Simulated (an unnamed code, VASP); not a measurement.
## One calculation of BiTe2, two programs

INCAR

```
ALGO = Normal ; DIPOL = 0.5 0.5 0.500
EDIFF = 1E-6 ; ENCUT = 520
GGA = PS ; IDIPOL = 3
ISIF = 2 ; ISMEAR = 0
LASPH = T ; LCHARG = F
LDIPOL = T ; LREAL = F
LWAVE = F ; NBANDS = 36
NELM = 100 ; PREC = Accurate
SIGMA = 0.05
```

File KPOINTS:

```
k-points
0
Gamma
  9 9 1
```

File POSCAR:

```
BiTe2
1.0
    4.3808388080      0.0000000000      0.0000000000
   -2.1904194040      3.7939176976      0.0000000000
    0.0000000000      0.0000000000     25.1077656495
Te Bi
4 2
Direct
    0.6666666667      0.3333333333      0.2987123627
    0.3333333333      0.6666666667      0.4476575435
    0.6666666667      0.3333333333      0.5523424565
    0.3333333333      0.6666666667      0.7012876373
    0.0000000000      0.0000000000      0.3790161249
    0.0000000000      0.0000000000      0.6209838751
```

Input for the unnamed code:

```yaml
crystal:
  lattice:
    - [4.380838808, 0.0, 0.0]
    - [-2.190419404, 3.7939176976, 0.0]
    - [0.0, 0.0, 25.1077656495]
  atoms:
    - { symbol: Te, position: [0.6666666667, 0.3333333333, 0.2987123627] }
    - { symbol: Bi, position: [0.0, 0.0, 0.3790161249] }
    - { symbol: Te, position: [0.3333333333, 0.6666666667, 0.4476575435] }
    - { symbol: Te, position: [0.6666666667, 0.3333333333, 0.5523424565] }
    - { symbol: Bi, position: [0.0, 0.0, 0.6209838751] }
    - { symbol: Te, position: [0.3333333333, 0.6666666667, 0.7012876373] }
basis:
  ecutwfc: 420
kpoints:
  mp_grid: { grid: [9, 9, 1] }
hamiltonian:
  xc: pbesol
scf:
  occupations: { method: gaussian, width: 0.05 }
  n_extra_bands: 1
output:
  forces: true
  stress: true
  eigenvalues: true
efield:
  axis: 3
  dipole_correction: true
  ramp_width: 0.04
```

Alike in both runs: task single point; functional PBEsol; k mesh 9 × 9 × 1; occupations gaussian, width 0.05 eV; no spin polarisation.

|  | VASP | unnamed code |
| --- | --- | --- |
| version | VASP 6.6.1 | unnamed code |
| potentials or method | VASP PAW PBE potentials, release 64 (Te, Bi_d) | scalar-relativistic, plane waves, PAW |
| plane-wave cutoff (eV) | 520 | 420 |
| valence electrons in the cell | 54 | 94 |

|  | VASP | unnamed code | unnamed code less VASP |
| --- | --- | --- | --- |
| gap on the k mesh at the Fermi level (eV) | none | none | - |
| rms of the force components (eV/Å) | 0.482 | 0.480 | -0.0020 |

VASP's potentials were made for PBE, not for PBEsol. A gap of «none» marks a metal or a gap that the smearing closes. The functional is the same, so the differences come from potentials, cutoffs and numerics. VASP's potentials hold 54 valence electrons a cell and the unnamed code's 94, so a difference there can come from the potentials and not from the codes.

Spin-orbit coupling is off throughout.

Cost of the runs:

- unnamed code: 39 s of wall time on 1 thread of an AMD EPYC 7R43 (Zen 3), started by `dft run input.yaml --threads 1 --pin off --max-ram 2560MiB --backend cpu --events-out ev --progress --plain --runs-dir out`.

Each time is that of a single run on a host shared with other jobs, which can slow it. A run may also have computed things that aren't shown. The unnamed code was a development build. These times show the scale of the cost.
